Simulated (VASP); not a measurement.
# WSe2 in VASP: single point with r2SCAN

Aim: the single point of WSe2 with r2SCAN.

All numbers are computed with VASP 6.6.1; they aren't measurements. Logs are shortened: lines on timing, memory, paths and dates and some standing lists are left out, and cuts for length are marked.

## (1) The cell of the first run

The cell holds a slab with vacuum, 3 atoms: a = 3.314 Å, b = 3.314 Å, c = 16.659 Å, α = 90.00°, β = 90.00°, γ = 120.00°.

## (2) Single point, r2SCAN (atoms moved at random)

POSCAR

```
WSe2
1.0
    3.3143636123      0.0000000000      0.0000000000
   -1.6571818062      2.8703230856      0.0000000000
    0.0000000000      0.0000000000     16.6586762063
W Se
1 2
Direct
   -0.0172664377      0.0218115694      0.0076411029
    0.4272358012      0.6703702212      0.0926643611
    0.2566973032      0.6411515427      0.8996945361
```

INCAR.step1

```
SYSTEM = WSe2
ALGO = Normal ; EDIFF = 1E-4
ENCUT = 520 ; GGA = PE
ISMEAR = 0 ; LASPH = .True.
LCHARG = .False. ; LREAL = .False.
LWAVE = .True. ; NBANDS = 20
NELM = 100 ; PREC = Accurate
SIGMA = 0.05
```

INCAR.step2

```
SYSTEM = WSe2
ALGO = Normal ; EDIFF = 1E-7
ENCUT = 520 ; ISIF = 2
ISMEAR = 0 ; ISTART = 1
LASPH = .True. ; LCHARG = .False.
LMIXTAU = .True. ; LREAL = .False.
LWAVE = .False. ; METAGGA = R2SCAN
NBANDS = 20 ; NELM = 100
PREC = Accurate ; SIGMA = 0.05
```

KPOINTS

```
k-points
0
Gamma
  12 12 2
  0 0 0
```

Potentials or basis: VASP PAW PBE potentials, release 64 (W_sv, Se).

Started as:

```console
> cat potpaw_PBE.64/W_sv/POTCAR potpaw_PBE.64/Se/POTCAR > POTCAR
> cp INCAR.step1 INCAR
> mpirun -np 1 vasp_std > vasp.out
> cp INCAR.step2 INCAR
> mpirun -np 1 vasp_std > vasp.out
```

OUTCAR:

```text
SYSTEM = WSe2
   EDIFF = 1E-7
   ENCUT = 520
   ISIF = 2
   ISMEAR = 0
   ISTART = 1
   LASPH = .True.
   LREAL = .False.
   METAGGA = R2SCAN
   NELM = 100
   PREC = Accurate

 ion  position               nearest neighbor table
   1  0.983  0.022  0.008-   2 2.15   2 2.37   3 2.53   3 2.61   2 2.69   3 2.75
   2  0.427  0.670  0.093-   1 2.15   1 2.37   1 2.69
   3  0.257  0.641  0.900-   1 2.53   1 2.61   1 2.75

  LATTYP: Found a hexagonal cell.
 ALAT       =     3.3143636123
 C/A-ratio  =     5.0262065829

  Lattice vectors:

 A1 = (   3.3143636123,   0.0000000000,   0.0000000000)
 A2 = (  -1.6571818062,   2.8703230856,   0.0000000000)
 A3 = (   0.0000000000,   0.0000000000,  16.6586762063)

Analysis of symmetry for initial positions (statically):
=====================================================================
 Subroutine PRICEL returns:
 Original cell was already a primitive cell.

 Routine SETGRP: Setting up the symmetry group for a
 hexagonal supercell.

 Subroutine GETGRP returns: Found  1 space group operations
 (whereof  1 operations were pure point group operations)
 out of a pool of 24 trial point group operations.

The static configuration has the point symmetry C_1 .

Analysis of symmetry for dynamics (positions and initial velocities):
=====================================================================
 Subroutine PRICEL returns:
 Original cell was already a primitive cell.

 Routine SETGRP: Setting up the symmetry group for a
 hexagonal supercell.

 Subroutine GETGRP returns: Found  1 space group operations
 (whereof  1 operations were pure point group operations)
 out of a pool of 24 trial point group operations.

The dynamic configuration has the point symmetry C_1 .

 Subroutine INISYM returns: Found  1 space group operations
 (whereof  1 operations are pure point group operations),
 and found     1 'primitive' translations

----------------------------------------------------------------------------------------

                                     Primitive cell

  volume of cell :     158.4789

  direct lattice vectors                    reciprocal lattice vectors
     3.314363612  0.000000000  0.000000000     0.301717046  0.174196418  0.000000000
    -1.657181806  2.870323086  0.000000000     0.000000000  0.348392836  0.000000000
     0.000000000  0.000000000 16.658676206     0.000000000  0.000000000  0.060028779

  length of vectors
     3.314363612  3.314363612 16.658676206     0.348392836  0.348392836  0.060028779

  position of ions in fractional coordinates (direct lattice)
     0.982733562  0.021811569  0.007641103
     0.427235801  0.670370221  0.092664361
     0.256697303  0.641151543  0.899694536

  ion indices of the primitive-cell ions
   primitive index   ion index
                 1           1
                 2           2
                 3           3

----------------------------------------------------------------------------------------

 KPOINTS: k-points

Automatic generation of k-mesh.
 Grid dimensions read from file:
 generate k-points for:   12   12    2

 Generating k-lattice:

  Cartesian coordinates                     Fractional coordinates (reciprocal lattice)
     0.025143087  0.014516368  0.000000000     0.083333333  0.000000000  0.000000000
     0.000000000  0.029032736  0.000000000     0.000000000  0.083333333  0.000000000
     0.000000000  0.000000000  0.030014390     0.000000000  0.000000000  0.500000000

  Length of vectors
     0.029032736  0.029032736  0.030014390

  Shift w.r.t. Gamma in fractional coordinates (k-lattice)
     0.000000000  0.000000000  0.000000000

 Subroutine IBZKPT returns following result:
 ===========================================

 Found    148 irreducible k-points:

 Following reciprocal coordinates:
            Coordinates               Weight
  0.000000  0.000000  0.000000      1.000000
  0.083333  0.000000  0.000000      2.000000
  0.000000  0.083333  0.000000      2.000000
 -0.083333  0.083333  0.000000      2.000000
  0.166667 -0.000000  0.000000      2.000000
  0.000000  0.166667  0.000000      2.000000
[... 16 lines left out ...]
  0.166667  0.083333  0.000000      2.000000
 -0.083333  0.250000  0.000000      2.000000
 [... further k-points ...]
   k-points           NKPTS =    148   k-points in BZ     NKDIM =    148   number of bands    NBANDS=     20
   number of dos      NEDOS =    301   number of ions     NIONS =      3
   total plane-waves  NPLWV =  98784
   dimension x,y,z NGX =    28 NGY =   28 NGZ =  126
   dimension x,y,z NGXF=    56 NGYF=   56 NGZF=  252
   ions per type =               1   2
   NGX,Y,Z   is equivalent  to a cutoff of  14.04, 14.04, 12.57 a.u.
   NGXF,Y,Z  is equivalent  to a cutoff of  28.09, 28.09, 25.15 a.u.
 SYSTEM =  WSe2
   PREC   = accura    normal or accurate (medium, high low for compatibility)
   ISTART =      1    job   : 0-new  1-cont  2-samecut
   ICHARG =      0    charge: 1-file 2-atom 10-const
   ISPIN  =      1    spin polarized calculation?
   LNONCOLLINEAR =      F non collinear calculations
   LSORBIT =      F    spin-orbit coupling
   LASPH  =      T    aspherical Exc in radial PAW
   ENCUT  =  520.0 eV  38.22 Ry    6.18 a.u.   6.16  6.16 30.97*2*pi/ulx,y,z
   NELM   =    100;   NELMIN=  2; NELMDL=  0     # of ELM steps
   EDIFF  = 0.1E-06   stopping-criterion for ELM
   LREAL  =      F    real-space projection
   EDIFFG = 0.1E-05   stopping-criterion for IOM
   NSW    =      0    number of steps for IOM
   IBRION =     -1    ionic relax: 0-MD 1-quasi-New 2-CG
   NFREE  =      0    steps in history (QN), initial steepest desc. (CG)
   ISIF   =      2    stress and relaxation
   ISYM   =      2    0-nonsym 1-usesym 2-fastsym
   POTIM  = 0.5000    time-step for ionic-motion
   TEBEG  =    0.0;   TEEND  =   0.0 temperature during run
   PSTRESS=    0.0 pullay stress
   NELECT =      26.0000    total number of electrons
   NUPDOWN=      -1.0000    fix difference up-down
   EMIN   =  10.00;   EMAX   =-10.00  energy-range for DOS
   EFERMI =   0.00;   METHOD = LEGACY
   ISMEAR =     0;   SIGMA  =   0.05  broadening in eV -4-tet -1-fermi 0-gaus
   EFERMI_NEDOS =   21; number of points for ismear=-14 and -15
   IALGO  =     38    algorithm
   IMIX   =      4    mixing-type and parameters
     AMIX     =   0.40;   BMIX     =  1.00
     AMIX_MAG =   1.60;   BMIX_MAG =  1.00
  volume/ion in A,a.u.               =      52.83       356.49
  Fermi-wavevector in a.u.,A,eV,Ry     =   0.896208  1.693588 10.928046  0.803189
  Thomas-Fermi vector in A             =   2.018637
   LORBIT       =      0    0 simple, 1 ext, 2 COOP (PROOUT), +10 PAW based schemes
   METAGGA = R2SCAN    functional components
   LHFCALC =     F    Hartree Fock is set to
   AEXX    =    0.0000 exact exchange contribution
   IVDW    =     0    specifies the selected vdW correction
   LEPSILON=     F    determine dielectric tensor
   LRPA    =     F    only Hartree local field effects (RPA)
 non-spin polarized calculation
 Gauss-broadening in eV      SIGMA  =   0.05
  energy-cutoff  :      520.00
  volume of cell :      158.48
 maximum number of plane-waves:      4298
 NGX is ok and might be reduce to    28

 number of electron      26.0000001 magnetization

 Free energy of the ion-electron system (eV)
  ---------------------------------------------------
  ext. energy  EPLUGINS =         0.00000000
  ---------------------------------------------------
  free energy    TOTEN  =       -79.82324275 eV

  energy without entropy =      -79.82324275  energy(sigma->0) =      -79.82324275

 E-fermi :  -0.1818     XC(G=0):  -4.7866

 val. band max:       -0.6422269598   @ k =  -0.0833   0.0833   0.5000
 cond. band min:       0.2482921948   @ k =   0.3333   0.3333   0.5000
 fundamental gap:      0.8905191546
 Fermi energy:        -0.1818221156

 k-point     1 :       0.0000    0.0000    0.0000
  band No.  band energies     occupation
      1     -77.0193      2.00000
      2     -40.7752      2.00000
      3     -40.6238      2.00000
      4     -40.5095      2.00000
      5     -16.8428      2.00000
      6     -15.1219      2.00000
[... 12 lines left out ...]
     19       4.5727      0.00000
     20       5.1102      0.00000

 k-point     2 :       0.0833    0.0000    0.0000
  band No.  band energies     occupation
      1     -77.0185      2.00000
      2     -40.7820      2.00000
      3     -40.6307      2.00000
      4     -40.5141      2.00000
      5     -16.7344      2.00000
      6     -15.0742      2.00000
[... 12 lines left out ...]
     19       4.7271      0.00000
     20       5.3167      0.00000

 k-point     3 :       0.0000    0.0833    0.0000
  band No.  band energies     occupation
      1     -77.0185      2.00000
      2     -40.7795      2.00000
      3     -40.6286      2.00000
      4     -40.5185      2.00000
      5     -16.7334      2.00000
      6     -15.0752      2.00000
[... 12 lines left out ...]
     19       4.7301      0.00000
     20       5.3643      0.00000

 k-point     4 :      -0.0833    0.0833    0.0000
  band No.  band energies     occupation
      1     -77.0186      2.00000
      2     -40.7756      2.00000
      3     -40.6249      2.00000
      4     -40.5246      2.00000
      5     -16.7440      2.00000
      6     -15.0641      2.00000
[... 12 lines left out ...]
     19       4.7001      0.00000
     20       5.3358      0.00000

 k-point     5 :       0.1667   -0.0000    0.0000
  band No.  band energies     occupation
      1     -77.0163      2.00000
      2     -40.8075      2.00000
      3     -40.6427      2.00000
      4     -40.5264      2.00000
      5     -16.4273      2.00000
      6     -14.9369      2.00000
[... 12 lines left out ...]
     19       5.1437      0.00000
     20       5.7979      0.00000
[... 353 lines left out ...]
      6     -14.9639      2.00000
[... 12 lines left out ...]
     19       4.9661      0.00000
     20       5.7213      0.00000

 k-point    22 :      -0.1667    0.0833    0.0000
  band No.  band energies     occupation
      1     -77.0171      2.00000
      2     -40.7870      2.00000
      3     -40.6342      2.00000
      4     -40.5367      2.00000
      5     -16.5454      2.00000
      6     -14.9611      2.00000
[... 12 lines left out ...]
     19       4.9763      0.00000
     20       5.6771      0.00000

 k-point    23 :       0.1667    0.0833    0.0000
  band No.  band energies     occupation
      1     -77.0143      2.00000
      2     -40.8401      2.00000
      3     -40.6465      2.00000
      4     -40.5348      2.00000
      5     -16.1336      2.00000
      6     -14.8245      2.00000
[... 12 lines left out ...]
     19       5.5387      0.00000
     20       6.2215      0.00000

 k-point    24 :      -0.0833    0.2500    0.0000
  band No.  band energies     occupation
      1     -77.0146      2.00000
      2     -40.7981      2.00000
      3     -40.6394      2.00000
      4     -40.5772      2.00000
      5     -16.1632      2.00000
      6     -14.7861      2.00000
[... 12 lines left out ...]
     19       5.4643      0.00000
     20       6.2418      0.00000

 [... further k-points ...]
[... 5 lines left out ...]
  --------------------------------------------------------------------------------------
  -------------------------------------------------------------------------------------
  Total        4.0189806      5.4763116      8.6323282      4.5984946     -3.8158260     -8.8285165
  in kB       40.6307710     55.3639813     87.2704279     46.4894967    -38.5769356    -89.2538360
  external PRESSURE =      61.0883934 kB  Pullay stress =       0.0000000 kB

 VOLUME and BASIS-vectors are now :
 -----------------------------------------------------------------------------
  energy-cutoff  :      520.00
  volume of cell :      158.48
      direct lattice vectors                 reciprocal lattice vectors
     3.314363612  0.000000000  0.000000000     0.301717046  0.174196418  0.000000000
    -1.657181806  2.870323086  0.000000000     0.000000000  0.348392836  0.000000000
     0.000000000  0.000000000 16.658676206     0.000000000  0.000000000  0.060028779

 POSITION                                       TOTAL-FORCE (eV/Angst)
 -----------------------------------------------------------------------------------
      3.22099      0.06261      0.12729         5.408484      0.512642     -8.426080
      0.30509      1.92418      1.54367        -5.771902     -1.473869      7.402572
     -0.21172      1.84031     14.98772         0.363417      0.961227      1.023508
 -----------------------------------------------------------------------------------
    total drift:                               -0.000006     -0.000174      0.000108

  FREE ENERGIE OF THE ION-ELECTRON SYSTEM (eV)
  ---------------------------------------------------
  free  energy   TOTEN  =       -79.8232427459 eV

  energy  without entropy=      -79.8232427459  energy(sigma->0) =      -79.82324275
```

Wall time 35 min (1 thread of Intel Xeon Platinum 8259CL at 2.50GHz (Skylake/Cascade Lake), shared host); peak memory 0.65 GiB.

What came out:

| Item | Value |
| --- | --- |
| Free energy | -79.8232 eV |
| Largest force | 10.026 eV/Å |
| Band gap on the k mesh | 0.89 eV (least direct gap 1.26 eV) |

Forces in eV/Å, atoms in the order of the input:
```
W    5.408  0.513 -8.426
Se  -5.772 -1.474  7.403
Se   0.363  0.961  1.024
```

Levels at points of the mesh, in eV from the valence-band top:
```csv
k point,band 10,band 11,band 12,band 13,band 14,band 15,band 16,band 17
"(0.00, 0.00, 0.00)",-3.01,-1.93,-1.22,-0.01,1.40,1.96,2.96,4.03
"(0.50, 0.00, 0.00)",-3.76,-2.74,-2.18,-0.99,1.54,2.17,2.61,4.17
"(0.00, 0.50, 0.00)",-3.71,-2.94,-1.82,-0.81,1.61,2.26,2.75,4.21
"(0.50, 0.50, 0.00)",-4.64,-2.84,-1.40,-0.34,1.81,2.36,3.35,4.12
"(0.00, 0.00, 0.50)",-3.01,-1.93,-1.22,-0.01,1.40,1.96,2.96,4.03
"(0.50, 0.00, 0.50)",-3.76,-2.74,-2.18,-0.99,1.54,2.17,2.61,4.17
"(0.00, 0.50, 0.50)",-3.71,-2.94,-1.82,-0.81,1.61,2.26,2.75,4.21
"(0.50, 0.50, 0.50)",-4.64,-2.84,-1.40,-0.34,1.81,2.36,3.35,4.12
```

Caveat: the cell differs from its parent crystal (atoms moved at random); there is no dipole correction, which matters where the two faces differ; the PAW data sets were made with another functional, which shifts forces and pressure a little; spin-orbit coupling is left out, which moves the levels of the heavy elements.
